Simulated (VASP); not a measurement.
# Mo (P4/mmm) in VASP: electric field gradients with PBE

Aim: the electric field gradients of Mo with PBE.

All numbers are computed with VASP 6.6.1; they aren't measurements. Logs are shortened: lines on timing, memory, paths and dates and some standing lists are left out, and cuts for length are marked.

### Step 1. The cell of the first run

It takes space group P4/mmm (No. 123, tetragonal). The conventional cell has a = 2.631 Å, b = 2.631 Å, c = 2.605 Å, α = 90.00°, β = 90.00°, γ = 90.00°. Mo (site symmetry 4/mmm) has 6 Mo at 2.60 to 2.63 Å within 3.4 Å.

This isn't the form of Mo at room conditions, which is bcc.

### Step 2. Electric field gradients, PBE (x and y stretched by +1 %, z held)

INCAR

```
PREC     = Accurate       # precision mode
ENCUT    = 520            # plane-wave cutoff, eV
EDIFF    = 1E-8           # SCF threshold, eV
ISMEAR   = -1             # smearing method
SIGMA    = 0.03           # smearing width, eV
LREAL    = False          # projectors in reciprocal space
LASPH    = True           # aspherical terms in the spheres
NELM     = 80             # most SCF steps
ALGO     = Normal         # electronic algorithm
ISIF     = 2              # what is computed and relaxed
LWAVE    = False          # write WAVECAR
LCHARG   = False          # write CHGCAR
GGA      = PE             # functional
LEFG     = True         
NBANDS   = 13             # bands
```

KPOINTS

```
Automatic mesh
0
Gamma
  12 12 12
```

POSCAR

```
Mo
1.0
    2.6309270307      0.0000000000      0.0000000000
    0.0000000000      2.6309270307      0.0000000000
    0.0000000000      0.0000000000      2.6048782482
Mo
1
Direct
    0.0000000000      0.0000000000      0.0000000000
```

Potentials or basis: VASP PAW PBE potentials, release 64 (Mo_sv).

Run with:

```
$ cat potpaw_PBE.64/Mo_sv/POTCAR > POTCAR
$ mpirun -np 1 vasp_std > vasp.out
```

OUTCAR:

```text
PREC = Accurate
   ENCUT = 520
   EDIFF = 1E-8
   ISMEAR = -1
   LREAL = False
   LASPH = True
   NELM = 80
   ISIF = 2
   GGA = PE

 ion  position               nearest neighbor table
   1  0.000  0.000  0.000-

  LATTYP: Found a simple tetragonal cell.
 ALAT       =     2.6309270307
 C/A-ratio  =     0.9900990099

  Lattice vectors:

 A1 = (   2.6309270307,   0.0000000000,   0.0000000000)
 A2 = (   0.0000000000,   2.6309270307,   0.0000000000)
 A3 = (   0.0000000000,   0.0000000000,   2.6048782482)

Analysis of symmetry for initial positions (statically):
=====================================================================
 Subroutine PRICEL returns:
 Original cell was already a primitive cell.

 Routine SETGRP: Setting up the symmetry group for a
 simple tetragonal supercell.

 Subroutine GETGRP returns: Found 16 space group operations
 (whereof 16 operations were pure point group operations)
 out of a pool of 16 trial point group operations.

The static configuration has the point symmetry D_4h.

Analysis of symmetry for dynamics (positions and initial velocities):
=====================================================================
 Subroutine PRICEL returns:
 Original cell was already a primitive cell.

 Routine SETGRP: Setting up the symmetry group for a
 simple tetragonal supercell.

 Subroutine GETGRP returns: Found 16 space group operations
 (whereof 16 operations were pure point group operations)
 out of a pool of 16 trial point group operations.

The dynamic configuration has the point symmetry D_4h.

 Subroutine INISYM returns: Found 16 space group operations
 (whereof 16 operations are pure point group operations),
 and found     1 'primitive' translations

----------------------------------------------------------------------------------------

                                     Primitive cell

  volume of cell :      18.0304

  direct lattice vectors                    reciprocal lattice vectors
     2.630927031  0.000000000  0.000000000     0.380094160  0.000000000  0.000000000
     0.000000000  2.630927031  0.000000000     0.000000000  0.380094160  0.000000000
     0.000000000  0.000000000  2.604878248     0.000000000  0.000000000  0.383895102

  length of vectors
     2.630927031  2.630927031  2.604878248     0.380094160  0.380094160  0.383895102

  position of ions in fractional coordinates (direct lattice)
     0.000000000  0.000000000  0.000000000

  ion indices of the primitive-cell ions
   primitive index   ion index
                 1           1

----------------------------------------------------------------------------------------

 KPOINTS: Automatic mesh

Automatic generation of k-mesh.
 Grid dimensions read from file:
 generate k-points for:   12   12   12

 Generating k-lattice:

  Cartesian coordinates                     Fractional coordinates (reciprocal lattice)
     0.031674513  0.000000000  0.000000000     0.083333333  0.000000000  0.000000000
     0.000000000  0.031674513  0.000000000     0.000000000  0.083333333  0.000000000
     0.000000000  0.000000000  0.031991258     0.000000000  0.000000000  0.083333333

  Length of vectors
     0.031674513  0.031674513  0.031991258

  Shift w.r.t. Gamma in fractional coordinates (k-lattice)
     0.000000000  0.000000000  0.000000000

 Subroutine IBZKPT returns following result:
 ===========================================

 Found    196 irreducible k-points:

 Following reciprocal coordinates:
            Coordinates               Weight
  0.000000  0.000000  0.000000      1.000000
  0.083333  0.000000  0.000000      4.000000
  0.166667  0.000000  0.000000      4.000000
  0.250000  0.000000  0.000000      4.000000
  0.333333  0.000000  0.000000      4.000000
  0.416667  0.000000  0.000000      4.000000
[... 16 lines left out ...]
  0.333333  0.333333  0.000000      4.000000
  0.416667  0.333333  0.000000      8.000000
 [... further k-points ...]
   k-points           NKPTS =    196   k-points in BZ     NKDIM =    196   number of bands    NBANDS=     13
   number of dos      NEDOS =    301   number of ions     NIONS =      1
   total plane-waves  NPLWV =   8000
   dimension x,y,z NGX =    20 NGY =   20 NGZ =   20
   dimension x,y,z NGXF=    40 NGYF=   40 NGZF=   40
   ions per type =               1
   NGX,Y,Z   is equivalent  to a cutoff of  12.64, 12.64, 12.76 a.u.
   NGXF,Y,Z  is equivalent  to a cutoff of  25.28, 25.28, 25.53 a.u.
 SYSTEM =  unknown system
   PREC   = accura    normal or accurate (medium, high low for compatibility)
   ISTART =      0    job   : 0-new  1-cont  2-samecut
   ICHARG =      2    charge: 1-file 2-atom 10-const
   ISPIN  =      1    spin polarized calculation?
   LNONCOLLINEAR =      F non collinear calculations
   LSORBIT =      F    spin-orbit coupling
   LASPH  =      T    aspherical Exc in radial PAW
   ENCUT  =  520.0 eV  38.22 Ry    6.18 a.u.   4.89  4.89  4.84*2*pi/ulx,y,z
   NELM   =     80;   NELMIN=  2; NELMDL= -5     # of ELM steps
   EDIFF  = 0.1E-07   stopping-criterion for ELM
   LREAL  =      F    real-space projection
   EDIFFG = 0.1E-06   stopping-criterion for IOM
   NSW    =      0    number of steps for IOM
   IBRION =     -1    ionic relax: 0-MD 1-quasi-New 2-CG
   NFREE  =      0    steps in history (QN), initial steepest desc. (CG)
   ISIF   =      2    stress and relaxation
   ISYM   =      2    0-nonsym 1-usesym 2-fastsym
   POTIM  = 0.5000    time-step for ionic-motion
   TEBEG  =    0.0;   TEEND  =   0.0 temperature during run
   PSTRESS=    0.0 pullay stress
   NELECT =      14.0000    total number of electrons
   NUPDOWN=      -1.0000    fix difference up-down
   EMIN   =  10.00;   EMAX   =-10.00  energy-range for DOS
   EFERMI =   0.00;   METHOD = LEGACY
   ISMEAR =    -1;   SIGMA  =   0.03  broadening in eV -4-tet -1-fermi 0-gaus
   EFERMI_NEDOS =   21; number of points for ismear=-14 and -15
   IALGO  =     38    algorithm
   IMIX   =      4    mixing-type and parameters
     AMIX     =   0.40;   BMIX     =  1.00
     AMIX_MAG =   1.60;   BMIX_MAG =  1.00
  volume/ion in A,a.u.               =      18.03       121.68
  Fermi-wavevector in a.u.,A,eV,Ry     =   1.504697  2.843466 30.805144  2.264114
  Thomas-Fermi vector in A             =   2.615643
   LORBIT       =      0    0 simple, 1 ext, 2 COOP (PROOUT), +10 PAW based schemes
   GGA     = PE    functional components
   LHFCALC =     F    Hartree Fock is set to
   AEXX    =    0.0000 exact exchange contribution
   IVDW    =     0    specifies the selected vdW correction
   LEPSILON=     F    determine dielectric tensor
   LRPA    =     F    only Hartree local field effects (RPA)
 non-spin polarized calculation
  energy-cutoff  :      520.00
  volume of cell :       18.03
 maximum number of plane-waves:       500
 NGX is ok and might be reduce to    20
   NGX =  9   NGY =  9   NGZ =  9

 number of electron      14.0000001 magnetization

 Free energy of the ion-electron system (eV)
  ---------------------------------------------------
  ext. energy  EPLUGINS =         0.00000000
  ---------------------------------------------------
  free energy    TOTEN  =        -9.78538545 eV

  energy without entropy =       -9.78209537  energy(sigma->0) =       -9.78374041

 E-fermi :  10.2610     XC(G=0): -12.4600

 val. band max:       10.2501567791   @ k =   0.3333   0.1667   0.3333
 cond. band min:      10.2708303855   @ k =   0.0000   0.0000   0.4167
 fundamental gap:      0.0206736064
 Fermi energy:        10.2609646078

 k-point     1 :       0.0000    0.0000    0.0000
  band No.  band energies     occupation
      1     -50.7878      2.00000
      2     -24.1331      2.00000
      3     -24.1331      2.00000
      4     -24.0787      2.00000
      5       3.9362      2.00000
      6       6.2702      2.00000
      7       6.3111      2.00000
      8      13.9456      0.00000
      9      14.0412      0.00000
     10      14.0412      0.00000
     11      25.4703      0.00000
     12      25.4703      0.00000
     13      25.8436      0.00000
[... 353 lines left out ...]
 k-point    24 :       0.4167    0.3333    0.0000
  band No.  band energies     occupation
      1     -50.5012      2.00000
      2     -25.2427      2.00000
      3     -24.9859      2.00000
      4     -23.8806      2.00000
      5       6.1270      2.00000
      6       7.6502      2.00000
      7      11.6490      0.00000
      8      11.9311      0.00000
      9      12.1954      0.00000
     10      14.0094      0.00000
     11      18.9362      0.00000
     12      24.5789      0.00000
     13      26.7539      0.00000

 [... further k-points ...]

------------------------ aborting loop because EDIFF is reached ----------------------------------------

  FORCE on cell =-STRESS in cart. coord.  units (eV):
  Direction    XX          YY          ZZ          XY          YZ          ZX
  --------------------------------------------------------------------------------------
  -------------------------------------------------------------------------------------
  Total       -0.5311294     -0.5311294     -0.0428261      0.0000000     -0.0000000      0.0000000
  in kB      -47.1960774    -47.1960774     -3.8055232      0.0000000     -0.0000000      0.0000000
  external PRESSURE =     -32.7325593 kB  Pullay stress =       0.0000000 kB

 VOLUME and BASIS-vectors are now :
 -----------------------------------------------------------------------------
  energy-cutoff  :      520.00
  volume of cell :       18.03
      direct lattice vectors                 reciprocal lattice vectors
     2.630927031  0.000000000  0.000000000     0.380094160  0.000000000  0.000000000
     0.000000000  2.630927031  0.000000000     0.000000000  0.380094160  0.000000000
     0.000000000  0.000000000  2.604878248     0.000000000  0.000000000  0.383895102

 POSITION                                       TOTAL-FORCE (eV/Angst)
 -----------------------------------------------------------------------------------
      0.00000      0.00000      0.00000         0.000000      0.000000      0.000000
 -----------------------------------------------------------------------------------
    total drift:                               -0.000000      0.000000     -0.000000

  FREE ENERGIE OF THE ION-ELECTRON SYSTEM (eV)
  ---------------------------------------------------
  free  energy   TOTEN  =        -9.7853854484 eV

  energy  without entropy=       -9.7820953726  energy(sigma->0) =       -9.78374041

 Electric field gradients (V/A^2)
---------------------------------------------------------------------
 ion       V_xx      V_yy      V_zz      V_xy      V_xz      V_yz
---------------------------------------------------------------------
   1      -1.476    -1.476     2.951     0.000     0.000     0.000
---------------------------------------------------------------------

 Electric field gradients after diagonalization (V/A^2)
 (convention: |V_zz| > |V_xx| > |V_yy|)
----------------------------------------------------------------------
 ion       V_xx      V_yy      V_zz     asymmetry (V_yy - V_xx)/ V_zz
----------------------------------------------------------------------
   1      -1.476    -1.476     2.951       0.000
----------------------------------------------------------------------

           NMR quadrupolar parameters

 Cq : quadrupolar parameter    Cq=e*Q*V_zz/h
 eta: asymmetry parameters     (V_yy - V_xx)/ V_zz
 Q  : nuclear electric quadrupole moment in mb (millibarn)
----------------------------------------------------------------------
 ion       Cq(MHz)       eta       Q (mb)
----------------------------------------------------------------------
   1       0.007       0.000       1.000
----------------------------------------------------------------------
```

Run time: 46 s. Hardware: 1 thread of AMD EPYC 7R13, shared host; peak memory 0.13 GiB.

Results:

| Item | Value |
| --- | --- |
| Free energy | -9.7854 eV |
| Pressure | -3.3 GPa |
| Band gap on the k mesh | zero (bands 7 and 8 overlap by 2.25 eV) |
| Largest electric field gradient by atom | Mo +3.0 V/Å² |

Stress tensor (GPa, compression positive):
```
-4.72  0.00  0.00
 0.00 -4.72  0.00
 0.00  0.00 -0.38
```

Levels at points of the mesh, in eV from the Fermi level:
```tsv
k point	band 3	band 4	band 5	band 6	band 7	band 8	band 9	band 10	band 11	band 12
(0.00, 0.00, 0.00)	-34.39	-34.34	-6.32	-3.99	-3.95	3.68	3.78	3.78	15.21	15.21
(0.50, 0.00, 0.00)	-34.27	-34.22	-3.40	-3.14	0.11	0.65	0.80	4.08	8.78	14.34
(0.50, 0.50, 0.00)	-35.54	-34.10	-5.02	-2.24	1.40	1.40	5.62	5.62	5.80	13.96
(0.00, 0.00, 0.50)	-34.26	-34.26	-3.30	-3.05	0.21	0.58	0.58	4.02	9.09	14.21
(0.50, 0.00, 0.50)	-35.52	-34.14	-5.06	-2.10	1.20	1.31	5.72	5.74	5.93	13.99
(0.50, 0.50, 0.50)	-35.35	-35.35	-3.57	-3.57	-3.44	6.03	6.17	7.85	12.44	12.44
```

Electric field gradients, principal values (V/Å²):
```
atom   least  middle  greatest (by size)
1 Mo  -1.476  -1.476               2.951
```

Caveat: the cell differs from its parent crystal (x and y stretched by +1 %, z held); the cell stands under tension; without QUAD_EFG the Cq values of the log hold for a quadrupole moment of 1 mb, not for the nuclei.
